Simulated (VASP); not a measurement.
Set up this calculation in VASP 6.6.1, as the native input.

```yaml
Task: single point
Functional: PBE
Potentials_or_basis: VASP PAW PBE potentials, release 64 (Cd, Te)
Cutoff: 520 eV
k_mesh: 8 × 8 × 6
Occupations: gaussian, width 0.05 eV
Spin: no spin polarisation
Dipole_correction: no
Further_INCAR_settings: ALGO = Normal; EDIFF = 1e-06; NBANDS = 26
```

The structure of CdTe lies in POSCAR:

```
CdTe
1.0
    0.0000000000     -3.3086867292     -3.3086867292
    0.0000000000      3.3086867292     -3.3086867292
    6.6173734584      0.0000000000      0.0000000000
Cd Te
2 2
Direct
    0.5914260021      0.5000000000      0.5000000000
   -0.0914260021      0.0000000000      0.0000000000
    0.0658083191      0.5000000000      0.2500000000
    0.4341916809      0.0000000000      0.7500000000
```

This cell differs from its parent crystal: mode 4 frozen in at -0.302 Å and mode 5 at -0.302 Å (largest displacements).

One way to write it, as run:

INCAR

```
PREC     = Accurate       # precision mode
ENCUT    = 520            # plane-wave cutoff, eV
EDIFF    = 1E-6           # SCF threshold, eV
ISMEAR   = 0              # smearing method
SIGMA    = 0.05           # smearing width, eV
LREAL    = F              # projectors in reciprocal space
LASPH    = T              # aspherical terms in the spheres
NELM     = 100            # most SCF steps
ALGO     = Normal         # electronic algorithm
ISIF     = 2              # what is computed and relaxed
LWAVE    = F              # write WAVECAR
LCHARG   = T              # write CHGCAR
GGA      = PE             # functional
LELF     = T              # ELF
LVHAR    = T            
NBANDS   = 26             # bands
```

KPOINTS

```
regular mesh
0
Gamma
  8 8 6
```

Potentials or basis: VASP PAW PBE potentials, release 64 (Cd, Te).

Launch:

```console
$ cat potpaw_PBE.64/Cd/POTCAR potpaw_PBE.64/Te/POTCAR > POTCAR
$ mpirun -np 1 vasp_std > vasp.out
```

Results of the run:

| Item | Value |
| --- | --- |
| Pressure | -0.7 GPa |
| Largest force | 0.508 eV/Å |
| Band gap on the k mesh | 0.44 eV, direct |

Caveat: the cell differs from its parent crystal (mode 4 frozen in at -0.302 Å and mode 5 at -0.302 Å (largest displacements)); spin-orbit coupling is left out, which moves the levels of the heavy elements.

Run time: 2.7 min on 1 thread of AMD EPYC 9R45 96-Core Processor (Zen 5), on a shared host, peak memory 0.44 GiB.
